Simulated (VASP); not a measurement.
## Al2Cl2F: single point with PBE

The system is Al2Cl2F.

```
CELL_PARAMETERS angstrom
2.19728 1.26860 5.80611
-2.19728 1.26860 5.80611
0.00000 -2.53720 5.80611
ATOMIC_POSITIONS crystal
Al 0.89296 0.89296 0.89296
Al 0.10704 0.10704 0.10704
Cl 0.40457 0.40457 0.40457
Cl 0.59543 0.59543 0.59543
F 0.00000 0.00000 0.00000
```

The cell was generated, and may not be a known phase.

* Program: VASP 6.6.1
* Task: single point
* Functional: PBE
* Potentials or basis: VASP PAW PBE potentials, release 64 (Al, Cl, F)
* Cutoff: 600 eV
* k mesh: 6 × 6 × 6
* Occupations: gaussian, width 0.1 eV
* Spin: collinear spin
* Starting moments: [0.0, 0.0, 0.0, 0.0, 1.0] μB

```yaml
Pressure: -0.1 GPa
Largest_force: 0.009 eV/Å
Net_moment: 0.00 μB per cell
Valence_electrons_inside_the_program's_atomic_spheres: Al 0.66; Cl 5.13; F 6.15
```

Forces on the atoms (eV/Å):
```
Al   0.000  0.000 -0.009
Al   0.000  0.000  0.009
Cl   0.000  0.000 -0.005
Cl   0.000  0.000  0.005
F    0.000  0.000  0.000
```

Levels at points of the mesh, in eV from the Fermi level:
Spin up:
```csv
k point,band 9,band 10,band 11,band 12,band 13,band 14,band 15,band 16,band 17,band 18
"(0.00, 0.00, 0.00)",-4.09,-3.64,-3.64,-2.54,-2.42,1.95,2.32,2.32,4.86,5.08
"(0.50, 0.00, 0.00)",-4.16,-3.89,-3.51,-2.70,-0.68,-0.45,2.73,3.61,5.13,7.14
"(0.50, 0.50, 0.00)",-4.25,-3.98,-3.86,-2.65,-0.66,-0.29,3.48,3.69,4.62,6.01
"(0.50, 0.50, 0.50)",-4.38,-3.34,-3.33,-3.33,-1.18,0.37,2.71,2.71,4.41,4.41
```
Spin down:
```csv
k point,band 11,band 12,band 13,band 14,band 15,band 16
"(0.00, 0.00, 0.00)",-3.64,-2.54,-2.42,1.95,2.32,2.32
"(0.50, 0.00, 0.00)",-3.51,-2.70,-0.68,-0.45,2.73,3.61
"(0.50, 0.50, 0.00)",-3.86,-2.65,-0.66,-0.29,3.48,3.69
"(0.50, 0.50, 0.50)",-3.33,-3.33,-1.18,0.37,2.71,2.71
```

Wall time 10 min on 1 thread of Oxide Virtual Turin-like Processor, with other jobs on the host, peak memory 0.55 GiB.
